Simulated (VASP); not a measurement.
GaSb:

```xyz
2
Lattice="0.0000 3.0659 3.0659 3.0659 0.0000 3.0659 3.0659 3.0659 0.0000" Properties=species:S:1:pos:R:3 pbc="T T T"
Ga    0.0000    0.0000    0.0000
Sb    1.5329    1.5329    1.5329
```

Base run:

```yaml
Program: VASP 6.6.1
Functional: PBE
Potentials_or_basis: VASP PAW PBE potentials, release 64 (Ga_d, Sb)
Cutoff: 500 eV
k_mesh: 6 × 6 × 6
Occupations: fermi-dirac, width 0.02 eV
Spin: no spin polarisation
```

Its results: band gap on the k mesh zero (filled and empty bands touch); pressure 2.1 GPa.

Task: The run is repeated on the same cell with these changes: k mesh from 6 × 6 × 6 to 4 × 4 × 4. What comes out?

Result: Band gap on the k mesh zero (filled and empty bands touch); pressure 2.7 GPa.

Caveats: some runs use coarse meshes; semilocal functionals underestimate gaps, and a narrow one can read as zero; spin-orbit coupling is left out, which moves the levels of the heavy elements.

Timing: of two timed runs behind this (PBE single point; inputs of 2 atoms), the shorter took 14 s of wall time and the longer 19 s, on one MPI rank of Intel Xeon 8481C. Launch command: `mpirun -np 1 vasp_std > vasp.out`. The hosts were shared with other jobs, which can slow a run.
